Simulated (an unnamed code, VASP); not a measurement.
**One calculation of MgSn2N2, two programs**

```
Mg Sn N
1.0
     2.09289    1.20833    5.99390
    -2.09289    1.20833    5.99390
     0.00000   -2.41666    5.99390
Mg Sn N
1 2 2
Cartesian
  0.0000 0.0000 0.0000
  0.0000 0.0000 4.1824
  0.0000 0.0000 13.7993
  0.0000 0.0000 2.0389
  0.0000 0.0000 15.9428
```

Alike in both runs: functional PBE; k mesh 6 × 6 × 6; occupations gaussian, width 0.1 eV; no spin polarisation.

The unnamed code relaxed the structure, and its values are those at the end. VASP's run is a single point on that final structure, the one shown.

```csv
,VASP,unnamed code
version,VASP 6.6.1,unnamed code
potentials or method,"VASP PAW PBE potentials, release 64 (Mg, Sn_d, N)","scalar-relativistic, plane waves, PAW"
plane-wave cutoff (eV),520,420
valence electrons in the cell,40,48
```

```tsv
	VASP	unnamed code	unnamed code less VASP
gap on the k mesh at the Fermi level (eV)	0.75	0.76	+0.007
least direct gap on the mesh (eV)	0.87	0.87	+0.007
pressure (GPa)	-0.2	-0.2	+0.06
rms of the force components (eV/Å)	0.020	0.010	-0.0102
```

With one functional, cell and mesh, what is left measures potentials, basis and numerics. VASP's potentials hold 40 valence electrons a cell and the unnamed code's 48, so a difference there can come from the potentials and not from the codes.

Cost of the runs:

|  | unnamed code | VASP |
| --- | --- | --- |
| wall time | 54 s | not given |
| run on | 1 thread | 1 core |
| processor | Intel Xeon 6975P-C (Granite Rapids) | Intel Xeon 6975P-C (Granite Rapids) |
| launch command | `dft run input.yaml --threads 1 --pin off --max-ram 2560MiB --backend cpu --events-out ev --progress --plain --runs-dir out` | `mpirun -np 1 vasp_std > vasp.out` |

Each run was timed once on a shared host, so it is rough. The unnamed code's time covers its whole relaxation, of 18 steps. The unnamed code was a development build.
